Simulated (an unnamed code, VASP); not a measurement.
One calculation of ScS6, two programs

```xyz
7
Lattice="0.0000 4.3829 4.3829 4.3829 0.0000 4.3829 4.3829 4.3829 0.0000" Properties=species:S:1:pos:R:3 pbc="T T T"
Sc    0.0000    0.0000    0.0000
S     2.4829    4.3829    4.3829
S     6.2829    4.3829    4.3829
S     4.3829    2.4829    4.3829
S     4.3829    6.2829    4.3829
S     4.3829    4.3829    2.4829
S     4.3829    4.3829    6.2829
```

Change from the starting cell: ordered vacancies on the cation sites of rhenium trioxide (Fm-3m, No. 225).

Alike in both runs: functional PBE; k mesh 8 × 8 × 8; occupations gaussian, width 0.1 eV; no spin polarisation.

The unnamed code relaxed the structure, and its values are those at the end. VASP's run is a single point on that final structure, the one shown.

|  | VASP | unnamed code |
| --- | --- | --- |
| version | VASP 6.6.1 | unnamed code |
| potentials or method | VASP PAW PBE potentials, release 64 (Sc_sv, S) | scalar-relativistic, plane waves, PAW |
| plane-wave cutoff (eV) | 520 | 420 |
| valence electrons in the cell | 47 | 47 |

```tsv
	VASP	unnamed code	unnamed code less VASP
gap on the k mesh at the Fermi level (eV)	none	none	-
pressure (GPa)	0.0	0.0	-0.01
rms of the force components (eV/Å)	0.011	0.000	-0.0103
```

A gap of «none» marks a metal or a gap that the smearing closes. With one functional, cell and mesh, what is left measures potentials, basis and numerics.

Cost of the runs:

|  | unnamed code | VASP |
| --- | --- | --- |
| wall time | 39 s | not given |
| run on | 1 thread | 1 core |
| processor | Arm Neoverse V1 | Intel Xeon 6975P-C (Granite Rapids) |
| launch command | `dft run input.yaml --threads 1 --pin off --max-ram 2048MiB --backend cpu --events-out ev --progress --plain --runs-dir out` | `mpirun -np 1 vasp_std > vasp.out` |

Each time is that of a single run on a shared host, so it is rough. The unnamed code's time covers its whole relaxation, of 4 steps. The unnamed code was a development build.
